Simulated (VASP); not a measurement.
A run of VASP 6.6.1 is set up as follows.

Contents of INCAR:

```
SYSTEM = Zr9O16
  ALGO = Normal
  EDIFF = 1E-7
  EDIFFG = -0.02
  ENCUT = 520
  GGA = PE
  GGA_COMPAT = .FALSE.
  IBRION = 2
  ISIF = 2
  ISMEAR = 0
  KPAR = 2
  LASPH = .TRUE.
  LCHARG = .FALSE.
  LREAL = .FALSE.
  LWAVE = .FALSE.
  NCORE = 2
  NELM = 120
  NELMIN = 4
  NSW = 80
  PREC = Accurate
  SIGMA = 0.02
```

Contents of KPOINTS:

```
k-points
0
G
  2 2 2
  0 0 0
```

The input POSCAR:

```
Zr9O16
1.0
    0.0000000000     -7.2420009745      0.0000000000
    7.2420009745      0.0000000000      0.0000000000
   -3.6210004873      3.6210004873      5.2824377893
Zr O
9 16
Direct
    0.0000000000      0.0000000000      0.0000000000
    0.5000000000      0.0000000000      0.0000000000
    0.0000000000      0.5000000000      0.0000000000
    0.5000000000      0.5000000000      0.0000000000
    0.5000000000      0.5000000000      0.5000000000
    0.0000000000      0.5000000000      0.5000000000
    0.5000000000      0.0000000000      0.5000000000
    0.0000000000      0.0000000000      0.5000000000
    0.2443219186      0.2625472615      0.5117233762
    0.4035946910      0.1535946910      0.3071893821
    0.9035946910      0.1535946910      0.3071893821
    0.4035946910      0.6535946910      0.3071893821
    0.9035946910      0.6535946910      0.3071893821
    0.6535946910      0.4035946910      0.8071893821
    0.1535946910      0.4035946910      0.8071893821
    0.6535946910      0.9035946910      0.8071893821
    0.1535946910      0.9035946910      0.8071893821
    0.8464053090      0.5964053090      0.6928106179
    0.3464053090      0.5964053090      0.6928106179
    0.8464053090      0.0964053090      0.6928106179
    0.3464053090      0.0964053090      0.6928106179
    0.0964053090      0.3464053090      0.1928106179
    0.5964053090      0.3464053090      0.1928106179
    0.0964053090      0.8464053090      0.1928106179
    0.5964053090      0.8464053090      0.1928106179
```

Potentials or basis: VASP PAW PBE potentials, release 64 (Zr_sv, O).

The run is started by

```console
$ cat potpaw_PBE.64/Zr_sv/POTCAR potpaw_PBE.64/O/POTCAR > POTCAR
$ mpirun -np 4 vasp_std > vasp.out
```

(1) Estimate the energy gained by relaxing.

(2) Estimate the band gap on the k mesh.

## Answers

(1) 126.5 meV/atom.

(2) 1.19 eV.

Caveat: the k points lie up to 0.53 Å⁻¹ apart; the cell differs from its parent crystal (with an interstitial atom).

Cost: the PBE relaxation behind this (25 atoms in its input) took 36 min on 4 MPI ranks of virtual AMD Turin. The host was shared, so the time is rough.
